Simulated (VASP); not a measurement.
# Cu (Fm-3m) in VASP: notebook

The runs below take Cu through single point, with PBE.

All numbers are computed with VASP 6.6.1; they aren't measurements. Logs are shortened: lines on timing, memory, paths and dates and some standing lists are left out, and cuts for length are marked.

**1. The cell of the first run**

Symmetry: Fm-3m, No. 225, cubic system. Conventional cell: a = 3.496 Å, b = 3.496 Å, c = 3.496 Å, α = 90.00°, β = 90.00°, γ = 90.00°. Cu (site symmetry m-3m) has 12 Cu at 2.47 Å within 3.3 Å.

**2. Single point, PBE**

Input file INCAR:

```
ALGO = Normal ; EDIFF = 1E-6
ENCUT = 600 ; GGA = PE
GGA_COMPAT = F ; ISIF = 2
ISMEAR = 0 ; LASPH = T
LCHARG = F ; LREAL = F
LWAVE = F ; NBANDS = 12
NELM = 120 ; PREC = Accurate
SIGMA = 0.3
```

Input file KPOINTS:

```
k-points
0
Gamma
  20 20 20
```

Input file POSCAR:

```
Cu
1.0
    0.0000000000      1.7480121327      1.7480121327
    1.7480121327      0.0000000000      1.7480121327
    1.7480121327      1.7480121327      0.0000000000
Cu
1
Direct
    0.0000000000      0.0000000000      0.0000000000
```

Potentials or basis: VASP PAW PBE potentials, release 64 (Cu).

Run with:

```bash
$ cat potpaw_PBE.64/Cu/POTCAR > POTCAR
$ mpirun -np 1 vasp_std > vasp.out
```

OUTCAR:

```text
EDIFF = 1E-6
   ENCUT = 600
   GGA = PE
   ISIF = 2
   ISMEAR = 0
   LASPH = T
   LREAL = F
   NELM = 120
   PREC = Accurate

 ion  position               nearest neighbor table
   1  0.000  0.000  0.000-

  LATTYP: Found a face centered cubic cell.
 ALAT       =     3.4960242654

  Lattice vectors:

 A1 = (   0.0000000000,   1.7480121327,   1.7480121327)
 A2 = (   1.7480121327,   0.0000000000,   1.7480121327)
 A3 = (   1.7480121327,   1.7480121327,   0.0000000000)

Analysis of symmetry for initial positions (statically):
=====================================================================
 Subroutine PRICEL returns:
 Original cell was already a primitive cell.

 Routine SETGRP: Setting up the symmetry group for a
 face centered cubic supercell.

 Subroutine GETGRP returns: Found 48 space group operations
 (whereof 48 operations were pure point group operations)
 out of a pool of 48 trial point group operations.

The static configuration has the point symmetry O_h .

Analysis of symmetry for dynamics (positions and initial velocities):
=====================================================================
 Subroutine PRICEL returns:
 Original cell was already a primitive cell.

 Routine SETGRP: Setting up the symmetry group for a
 face centered cubic supercell.

 Subroutine GETGRP returns: Found 48 space group operations
 (whereof 48 operations were pure point group operations)
 out of a pool of 48 trial point group operations.

The dynamic configuration has the point symmetry O_h .

 Subroutine INISYM returns: Found 48 space group operations
 (whereof 48 operations are pure point group operations),
 and found     1 'primitive' translations

----------------------------------------------------------------------------------------

                                     Primitive cell

  volume of cell :      10.6823

  direct lattice vectors                    reciprocal lattice vectors
     0.000000000  1.748012133  1.748012133    -0.286039205  0.286039205  0.286039205
     1.748012133  0.000000000  1.748012133     0.286039205 -0.286039205  0.286039205
     1.748012133  1.748012133  0.000000000     0.286039205  0.286039205 -0.286039205

  length of vectors
     2.472062465  2.472062465  2.472062465     0.495434435  0.495434435  0.495434435

  position of ions in fractional coordinates (direct lattice)
     0.000000000  0.000000000  0.000000000

  ion indices of the primitive-cell ions
   primitive index   ion index
                 1           1

----------------------------------------------------------------------------------------

 KPOINTS: k-points

Automatic generation of k-mesh.
 Grid dimensions read from file:
 generate k-points for:   20   20   20

 Generating k-lattice:

  Cartesian coordinates                     Fractional coordinates (reciprocal lattice)
    -0.014301960  0.014301960  0.014301960     0.050000000  0.000000000  0.000000000
     0.014301960 -0.014301960  0.014301960     0.000000000  0.050000000  0.000000000
     0.014301960  0.014301960 -0.014301960     0.000000000  0.000000000  0.050000000

  Length of vectors
     0.024771722  0.024771722  0.024771722

  Shift w.r.t. Gamma in fractional coordinates (k-lattice)
     0.000000000  0.000000000  0.000000000

 Subroutine IBZKPT returns following result:
 ===========================================

 Found    256 irreducible k-points:

 Following reciprocal coordinates:
            Coordinates               Weight
  0.000000  0.000000  0.000000      1.000000
  0.050000  0.000000  0.000000      8.000000
  0.100000  0.000000  0.000000      8.000000
  0.150000  0.000000  0.000000      8.000000
  0.200000  0.000000  0.000000      8.000000
  0.250000  0.000000  0.000000      8.000000
[... 16 lines left out ...]
 -0.400000  0.050000  0.000000     24.000000
 -0.350000  0.050000  0.000000     24.000000
 [... further k-points ...]
   k-points           NKPTS =    256   k-points in BZ     NKDIM =    256   number of bands    NBANDS=     12
   number of dos      NEDOS =    301   number of ions     NIONS =      1
   total plane-waves  NPLWV =   8000
   dimension x,y,z NGX =    20 NGY =   20 NGZ =   20
   dimension x,y,z NGXF=    40 NGYF=   40 NGZF=   40
   ions per type =               1
   NGX,Y,Z   is equivalent  to a cutoff of  13.45, 13.45, 13.45 a.u.
   NGXF,Y,Z  is equivalent  to a cutoff of  26.90, 26.90, 26.90 a.u.
 SYSTEM =  unknown system
   PREC   = accura    normal or accurate (medium, high low for compatibility)
   ISTART =      0    job   : 0-new  1-cont  2-samecut
   ICHARG =      2    charge: 1-file 2-atom 10-const
   ISPIN  =      1    spin polarized calculation?
   LNONCOLLINEAR =      F non collinear calculations
   LSORBIT =      F    spin-orbit coupling
   LASPH  =      T    aspherical Exc in radial PAW
   ENCUT  =  600.0 eV  44.10 Ry    6.64 a.u.   4.94  4.94  4.94*2*pi/ulx,y,z
   NELM   =    120;   NELMIN=  2; NELMDL= -5     # of ELM steps
   EDIFF  = 0.1E-05   stopping-criterion for ELM
   LREAL  =      F    real-space projection
   EDIFFG = 0.1E-04   stopping-criterion for IOM
   NSW    =      0    number of steps for IOM
   IBRION =     -1    ionic relax: 0-MD 1-quasi-New 2-CG
   NFREE  =      0    steps in history (QN), initial steepest desc. (CG)
   ISIF   =      2    stress and relaxation
   ISYM   =      2    0-nonsym 1-usesym 2-fastsym
   POTIM  = 0.5000    time-step for ionic-motion
   TEBEG  =    0.0;   TEEND  =   0.0 temperature during run
   PSTRESS=    0.0 pullay stress
   NELECT =      11.0000    total number of electrons
   NUPDOWN=      -1.0000    fix difference up-down
   EMIN   =  10.00;   EMAX   =-10.00  energy-range for DOS
   EFERMI =   0.00;   METHOD = LEGACY
   ISMEAR =     0;   SIGMA  =   0.30  broadening in eV -4-tet -1-fermi 0-gaus
   EFERMI_NEDOS =   21; number of points for ismear=-14 and -15
   IALGO  =     38    algorithm
   IMIX   =      4    mixing-type and parameters
     AMIX     =   0.40;   BMIX     =  1.00
     AMIX_MAG =   1.60;   BMIX_MAG =  1.00
  volume/ion in A,a.u.               =      10.68        72.09
  Fermi-wavevector in a.u.,A,eV,Ry     =   1.653172  3.124041 37.184403  2.732977
  Thomas-Fermi vector in A             =   2.741655
   LORBIT       =      0    0 simple, 1 ext, 2 COOP (PROOUT), +10 PAW based schemes
   GGA     = PE    functional components
   LHFCALC =     F    Hartree Fock is set to
   AEXX    =    0.0000 exact exchange contribution
   IVDW    =     0    specifies the selected vdW correction
   LEPSILON=     F    determine dielectric tensor
   LRPA    =     F    only Hartree local field effects (RPA)
 non-spin polarized calculation
 Gauss-broadening in eV      SIGMA  =   0.30
  energy-cutoff  :      600.00
  volume of cell :       10.68
 maximum number of plane-waves:       368
   NGX =  9   NGY =  9   NGZ =  9

 number of electron      10.9999989 magnetization

 Free energy of the ion-electron system (eV)
  ---------------------------------------------------
  ext. energy  EPLUGINS =         0.00000000
  ---------------------------------------------------
  free energy    TOTEN  =        -3.65503097 eV

  energy without entropy =       -3.64276354  energy(sigma->0) =       -3.64889726

 E-fermi :   8.9236     XC(G=0): -13.3199

 val. band max:        8.9044595103   @ k =   0.5000   0.2500   0.1000
 cond. band min:       8.9333451444   @ k =   0.4500   0.3500   0.0000
 fundamental gap:      0.0288856340
 Fermi energy:         8.9236259254

 k-point     1 :       0.0000    0.0000    0.0000
  band No.  band energies     occupation
      1      -1.2453      2.00000
      2       5.5416      2.00000
      3       5.5416      2.00000
      4       5.5416      2.00000
      5       6.5022      2.00000
      6       6.5022      2.00000
      7      32.2889      0.00000
      8      35.7317      0.00000
      9      35.7317      0.00000
     10      35.7317      0.00000
     11      38.3526      0.00000
     12      38.3526      0.00000

 k-point     2 :       0.0500    0.0000    0.0000
  band No.  band energies     occupation
      1      -1.1472      2.00000
      2       5.5183      2.00000
      3       5.5618      2.00000
      4       5.5618      2.00000
      5       6.4938      2.00000
      6       6.4938      2.00000
      7      31.8908      0.00000
      8      34.3472      0.00000
      9      35.4263      0.00000
     10      35.4263      0.00000
     11      38.7847      0.00000
     12      38.7847      0.00000

 k-point     3 :       0.1000    0.0000    0.0000
  band No.  band energies     occupation
      1      -0.8559      2.00000
      2       5.4539      2.00000
      3       5.6160      2.00000
      4       5.6160      2.00000
      5       6.4748      2.00000
      6       6.4748      2.00000
      7      30.0898      0.00000
      8      33.3566      0.00000
      9      34.8296      0.00000
     10      34.8296      0.00000
     11      39.7147      0.00000
     12      39.7147      0.00000
[... 286 lines left out ...]
 k-point    23 :      -0.4000    0.0500    0.0000
  band No.  band energies     occupation
      1       3.1170      2.00000
      2       5.5084      2.00000
      3       5.5635      2.00000
      4       6.3059      2.00000
      5       7.0187      2.00000
      6       7.4993      2.00000
      7      14.8830      0.00000
      8      29.8320      0.00000
      9      31.8840      0.00000
     10      32.9799      0.00000
     11      35.7920      0.00000
     12      37.2619      0.00000

 k-point    24 :      -0.3500    0.0500    0.0000
  band No.  band energies     occupation
      1       2.7692      2.00000
      2       5.5680      2.00000
      3       5.6152      2.00000
      4       5.7286      2.00000
      5       6.8675      2.00000
      6       7.1864      2.00000
      7      16.8048      0.00000
      8      29.8304      0.00000
      9      32.2392      0.00000
     10      33.7814      0.00000
     11      35.8471      0.00000
     12      37.7517      0.00000

 [... further k-points ...]
[... 5 lines left out ...]
  --------------------------------------------------------------------------------------
  -------------------------------------------------------------------------------------
  Total        1.4480514      1.4480514      1.4480514     -0.0000000      0.0000000      0.0000000
  in kB      217.1857071    217.1857071    217.1857071     -0.0000000      0.0000000      0.0000000
  external PRESSURE =     217.1857071 kB  Pullay stress =       0.0000000 kB

 VOLUME and BASIS-vectors are now :
 -----------------------------------------------------------------------------
  energy-cutoff  :      600.00
  volume of cell :       10.68
      direct lattice vectors                 reciprocal lattice vectors
     0.000000000  1.748012133  1.748012133    -0.286039205  0.286039205  0.286039205
     1.748012133  0.000000000  1.748012133     0.286039205 -0.286039205  0.286039205
     1.748012133  1.748012133  0.000000000     0.286039205  0.286039205 -0.286039205

 POSITION                                       TOTAL-FORCE (eV/Angst)
 -----------------------------------------------------------------------------------
      0.00000      0.00000      0.00000         0.000000     -0.000000      0.000000
 -----------------------------------------------------------------------------------
    total drift:                                0.000000      0.000000      0.000000

  FREE ENERGIE OF THE ION-ELECTRON SYSTEM (eV)
  ---------------------------------------------------
  free  energy   TOTEN  =        -3.6550309661 eV

  energy  without entropy=       -3.6427635449  energy(sigma->0) =       -3.64889726
```

It took 41 s on 1 thread of Intel Xeon 8481C, shared host; peak memory 0.15 GiB.

Results:

* Free energy: -3.6550 eV
* Pressure: 21.7 GPa
* Band gap on the k mesh: zero (an odd number of electrons rules out a gap without spin polarisation)

Levels at points of the mesh, in eV from the Fermi level:
```csv
k point,band 3,band 4,band 5,band 6,band 7,band 8,band 9,band 10
"(0.00, 0.00, 0.00)",-3.38,-3.38,-2.42,-2.42,23.37,26.81,26.81,26.81
"(0.50, 0.00, 0.00)",-3.42,-1.76,-1.76,-1.33,4.27,21.81,23.66,23.66
"(0.50, 0.50, 0.00)",-1.78,-1.59,-1.59,1.40,7.82,13.86,13.86,18.62
```

Caveat: the cell stands under pressure; so wide a smearing shifts energies and pressures.

**3. Single point, PBE**

Input file INCAR:

```
SYSTEM = Cu
PREC = Accurate
ENCUT = 600
EDIFF = 1E-6
ISMEAR = 0
SIGMA = 0.3
LREAL = .False.
LASPH = .True.
NELM = 120
ALGO = Normal
ISIF = 2
LWAVE = .False.
LCHARG = .True.
GGA = PE
LELF = .True.
LVHAR = .True.
NBANDS = 12
GGA_COMPAT = .False.
```

Input file KPOINTS:

```
regular mesh
0
Gamma
  20 20 20
  0 0 0
```

POSCAR is that of step 2.

Potentials or basis: VASP PAW PBE potentials, release 64 (Cu).

Run with:

```bash
$ cat potpaw_PBE.64/Cu/POTCAR > POTCAR
$ mpirun -np 1 vasp_std > vasp.out
```

OUTCAR:

```text
SYSTEM = Cu
   PREC = Accurate
   ENCUT = 600
   EDIFF = 1E-6
   ISMEAR = 0
   LREAL = .False.
   LASPH = .True.
   NELM = 120
   ISIF = 2
   GGA = PE

 ion  position               nearest neighbor table
   1  0.000  0.000  0.000-

  LATTYP: Found a face centered cubic cell.
 ALAT       =     3.4960242654

  Lattice vectors:

 A1 = (   0.0000000000,   1.7480121327,   1.7480121327)
 A2 = (   1.7480121327,   0.0000000000,   1.7480121327)
 A3 = (   1.7480121327,   1.7480121327,   0.0000000000)

Analysis of symmetry for initial positions (statically):
[... 530 lines left out ...]
      6       7.1864      2.00000
      7      16.8048      0.00000
      8      29.8304      0.00000
      9      32.2392      0.00000
     10      33.7814      0.00000
     11      35.8471      0.00000
     12      37.7517      0.00000

 [... further k-points ...]
[... 5 lines left out ...]
  --------------------------------------------------------------------------------------
  -------------------------------------------------------------------------------------
  Total        1.4480514      1.4480514      1.4480514     -0.0000000      0.0000000      0.0000000
  in kB      217.1857071    217.1857071    217.1857071     -0.0000000      0.0000000      0.0000000
  external PRESSURE =     217.1857071 kB  Pullay stress =       0.0000000 kB

 VOLUME and BASIS-vectors are now :
 -----------------------------------------------------------------------------
  energy-cutoff  :      600.00
  volume of cell :       10.68
      direct lattice vectors                 reciprocal lattice vectors
     0.000000000  1.748012133  1.748012133    -0.286039205  0.286039205  0.286039205
     1.748012133  0.000000000  1.748012133     0.286039205 -0.286039205  0.286039205
     1.748012133  1.748012133  0.000000000     0.286039205  0.286039205 -0.286039205

 POSITION                                       TOTAL-FORCE (eV/Angst)
 -----------------------------------------------------------------------------------
      0.00000      0.00000      0.00000         0.000000     -0.000000      0.000000
 -----------------------------------------------------------------------------------
    total drift:                                0.000000      0.000000      0.000000

  FREE ENERGIE OF THE ION-ELECTRON SYSTEM (eV)
  ---------------------------------------------------
  free  energy   TOTEN  =        -3.6550309661 eV

  energy  without entropy=       -3.6427635449  energy(sigma->0) =       -3.64889726
```

OSZICAR:

```text
N       E                     dE             d eps       ncg     rms          rms(c)
DAV:   1     0.457281336575E+02    0.45728E+02   -0.58341E+03  6876   0.177E+03
DAV:   2    -0.307595477897E+01   -0.48804E+02   -0.44873E+02  6340   0.222E+02
DAV:   3    -0.458494227918E+01   -0.15090E+01   -0.14940E+01  7208   0.431E+01
DAV:   4    -0.459437904007E+01   -0.94368E-02   -0.94351E-02  6872   0.303E+00
DAV:   5    -0.459445902412E+01   -0.79984E-04   -0.79983E-04  7348   0.281E-01    0.780E+00
DAV:   6    -0.396234417324E+01    0.63211E+00   -0.13009E+01  7348   0.714E+01    0.331E+00
DAV:   7    -0.367132735962E+01    0.29102E+00   -0.18621E+00  7372   0.268E+01    0.697E-01
DAV:   8    -0.365594819894E+01    0.15379E-01   -0.59962E-03  8064   0.797E-01    0.226E-01
DAV:   9    -0.365502679892E+01    0.92140E-03   -0.52388E-03  8060   0.130E+00    0.269E-02
DAV:  10    -0.365503269760E+01   -0.58987E-05   -0.27317E-05  8268   0.828E-02    0.815E-03
DAV:  11    -0.365503083354E+01    0.18641E-05   -0.10519E-06  5008   0.204E-02    0.253E-04
DAV:  12    -0.365503096607E+01   -0.13254E-06   -0.67950E-08  3684   0.292E-03
   1 F= -.36550310E+01 E0= -.36488973E+01  d E =-.122674E-01
```

stdout:

```text
POSCAR found type information on POSCAR Cu
 POSCAR found :  1 types and       1 ions
 scaLAPACK will be used
 LDA part: xc-table for (Slater+PW92), standard interpolation
 POSCAR, INCAR and KPOINTS ok, starting setup
 FFT: planning ... GRIDC
 FFT: planning ... GRID_SOFT
 FFT: planning ... GRID
 WAVECAR not read
 entering main loop
```

Wall time 18 s (1 thread of Intel Xeon 8481C, shared host); peak memory 0.15 GiB.

What came out:

```yaml
Free_energy: -3.6550 eV
Pressure: 21.7 GPa
Band_gap_on_the_k_mesh: zero (an odd number of electrons rules out a gap without spin polarisation)
```

Levels at points of the mesh, in eV from the Fermi level:
```
           k point  band 4  band 5  band 6  band 7  band 8  band 9
(0.00, 0.00, 0.00)   -3.38   -2.42   -2.42   23.37   26.81   26.81
(0.50, 0.00, 0.00)   -1.76   -1.76   -1.33    4.27   21.81   23.66
(0.50, 0.50, 0.00)   -1.59   -1.59    1.40    7.82   13.86   13.86
```

Caveat: the cell stands under pressure; so wide a smearing shifts energies and pressures.

The gap in the log of VASP goes by the Fermi energy; the results here count the filled bands.